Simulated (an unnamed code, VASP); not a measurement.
# SiO2 in VASP and in the unnamed code

The input INCAR:

```
SYSTEM = SiO2
  ALGO = Normal
  EDIFF = 1E-6
  ENCUT = 520
  GGA = CA
  ISIF = 2
  ISMEAR = 0
  LASPH = .TRUE.
  LCHARG = .FALSE.
  LREAL = .FALSE.
  LWAVE = .FALSE.
  NBANDS = 25
  NELM = 60
  PREC = Accurate
  SIGMA = 0.05
```

KPOINTS

```
k-points
0
G
  6 6 8
  0 0 0
```

POSCAR

```
SiO2
1.0
    4.2299000000      0.0000000000      0.0000000000
    0.0000000000      4.2299000000      0.0000000000
    0.0000000000      0.0000000000      2.5336000000
Si O
2 4
Direct
    0.5000000000      0.5000000000      0.5000000000
    0.0000000000      0.0000000000      0.0000000000
    0.6944252994      0.6944252994      0.0000000000
    0.1944252994      0.8055747006      0.5000000000
    0.3055747006      0.3055747006      0.0000000000
    0.8055747006      0.1944252994      0.5000000000
```

Input for the unnamed code:

```yaml
crystal:
  lattice:
    - [4.2299, 0.0, 0.0]
    - [0.0, 4.2299, 0.0]
    - [0.0, 0.0, 2.5336]
  atoms:
    - { symbol: Si, position: [0.5, 0.5, 0.5] }
    - { symbol: Si, position: [0.0, 0.0, 0.0] }
    - { symbol: O, position: [0.6944252994, 0.6944252994, 0.0] }
    - { symbol: O, position: [0.1944252994, 0.8055747006, 0.5] }
    - { symbol: O, position: [0.3055747006, 0.3055747006, 0.0] }
    - { symbol: O, position: [0.8055747006, 0.1944252994, 0.5] }
basis:
  ecutwfc: 520.0
kpoints:
  mp_grid: { grid: [6, 6, 8] }
hamiltonian:
  xc: lda
  pseudopotentials: { kind: paw, paw: { folder: soft_1 } }
scf:
  occupations: { method: gaussian, width: 0.05 }
output:
  forces: true
  stress: true
  eigenvalues: true
```

Alike in both runs: task single point; functional LDA; k mesh 6 × 6 × 8; occupations gaussian, width 0.05 eV; no spin polarisation.

|  | VASP | unnamed code |
| --- | --- | --- |
| version | VASP 6.6.1 | unnamed code |
| potentials or method | VASP PAW LDA potentials, release 64 (Si, O), cutoff 520 eV | scalar-relativistic, plane waves, PAW |
| valence electrons in the cell | 32 | 32 |

The unnamed code gave:

* gap on the k mesh at the Fermi level (eV): 6.23
* least direct gap on the mesh (eV): 6.23
* pressure (GPa): 8.8
* traceless stress, the component that is largest in VASP (GPa): 24.77
* rms of the force components (eV/Å): 0.127

Q: Which values does VASP return?

A: gap on the k mesh at the Fermi level (eV): 6.22; least direct gap on the mesh (eV): 6.22; pressure (GPa): 10.0; traceless stress, the component that is largest in VASP (GPa): 25.73; rms of the force components (eV/Å): 0.096.

LDA's correlation is that of Perdew and Zunger in VASP and of Perdew and Wang (1992) in the unnamed code. Atom by atom the forces differ by 0.031 eV/Å (rms over components).

Cost of the runs:

|  | VASP | unnamed code |
| --- | --- | --- |
| wall time | not given | 3.8 s |
| run on | 1 core | 2 threads |
| processor | AMD EPYC 7R13 | Arm Neoverse N1 |
| launch command | `mpirun -np 1 vasp_std > vasp.out` | `dft run input.yaml --threads 2 --pin off --max-ram 4096MiB --backend cpu --events-out ev --progress --plain --runs-dir out` |

Each time is that of a single run on a shared host, so it is rough. A time includes anything else that the run computed. The unnamed code was a development build. These times show the scale of the cost.
